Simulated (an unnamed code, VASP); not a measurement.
This is a calculation of Si for the unnamed code.

Contents of input.yaml:

```yaml
crystal:
  lattice:
    - [2.6622503, -0.03624233, -0.00683095]
    - [-1.36251193, 2.23176068, 0.04189651]
    - [-0.00642903, 0.04181964, 2.48776073]
  atoms:
    - { symbol: Si, position: [0.0, 0.0, 0.0] }
hamiltonian:
  xc: r2scan50
  pseudopotentials: { kind: paw }
kpoints:
  mp_grid: { grid: [6, 6, 6] }
scf:
  occupations: { method: fermi_dirac, width: 0.05 }
output:
  forces: true
  stress: true
  eigenvalues: true
```

Potentials or basis: unnamed-code PAW.

The run is started by

```console
$ dft run input.yaml --threads 2 --pin off --max-ram 5632MiB --backend cpu --events-out ev --progress --plain --runs-dir out
```

Set up the same calculation for VASP 6.6.1. Potentials there: VASP PAW PBE potentials, release 64 (Si).

As run (the cutoff follows the program's own potentials):

File POSCAR:

```
Si
1.0
    2.6622503000     -0.0362423300     -0.0068309500
   -1.3625119300      2.2317606800      0.0418965100
   -0.0064290300      0.0418196400      2.4877607300
Si
1
Direct
    0.0000000000      0.0000000000      0.0000000000
```

The input INCAR.step1:

```
  PREC = Accurate
  ENCUT = 520
  EDIFF = 1E-5
  ISMEAR = -1
  SIGMA = 0.05
  LREAL = F
  LASPH = T
  NELM = 80
  ALGO = Normal
  ISIF = 2
  LWAVE = T
  GGA = PE
  NBANDS = 8
```

Contents of INCAR.step2:

```
  PREC = Accurate
  ENCUT = 520
  EDIFF = 1E-7
  ISMEAR = -1
  SIGMA = 0.05
  LREAL = F
  LASPH = T
  NELM = 80
  ALGO = Normal
  ISIF = 2
  LWAVE = F
  LCHARG = T
  METAGGA = R2SCAN
  LHFCALC = T
  AEXX = 0.5
  LMIXTAU = T
  PRECFOCK = Normal
  LELF = T
  LVHAR = T
  ISTART = 1
  NBANDS = 8
```

File KPOINTS:

```
Automatic mesh
0
Gamma
  6 6 6
```

Potentials or basis: VASP PAW PBE potentials, release 64 (Si).

Launch:

```bash
$ cat potpaw_PBE.64/Si/POTCAR > POTCAR
$ cp INCAR.step1 INCAR
$ mpirun -np 1 vasp_std > vasp.out
$ cp INCAR.step2 INCAR
$ mpirun -np 1 vasp_std > vasp.out
```

Both were run:

|  | VASP | unnamed code | unnamed code less VASP |
| --- | --- | --- | --- |
| gap on the k mesh at the Fermi level (eV) | none | none | - |
| pressure (GPa) | -1.8 | -1.3 | +0.51 |
| traceless stress, the component that is largest in VASP (GPa) | 12.20 | 11.06 | -1.144 |

VASP's potentials were made for PBE, not for r2SCAN50. A gap of «none» marks a metal or a gap that the smearing closes.

The k mesh is coarse, so the values compare programs but aren't converged.

Time and hardware:

|  | unnamed code | VASP |
| --- | --- | --- |
| wall time | 13 s | not given |
| run on | 2 threads | 1 core |
| processor | Arm Neoverse V1 | Intel Xeon 6975P-C (Granite Rapids) |
| launch command | `dft run input.yaml --threads 2 --pin off --max-ram 5632MiB --backend cpu --events-out ev --progress --plain --runs-dir out` | `mpirun -np 1 vasp_std > vasp.out` |

Each time is that of a single run on a host shared with other jobs, which can slow it. A time includes anything else that the run computed. The unnamed code was a development build. These times show the scale of the cost.
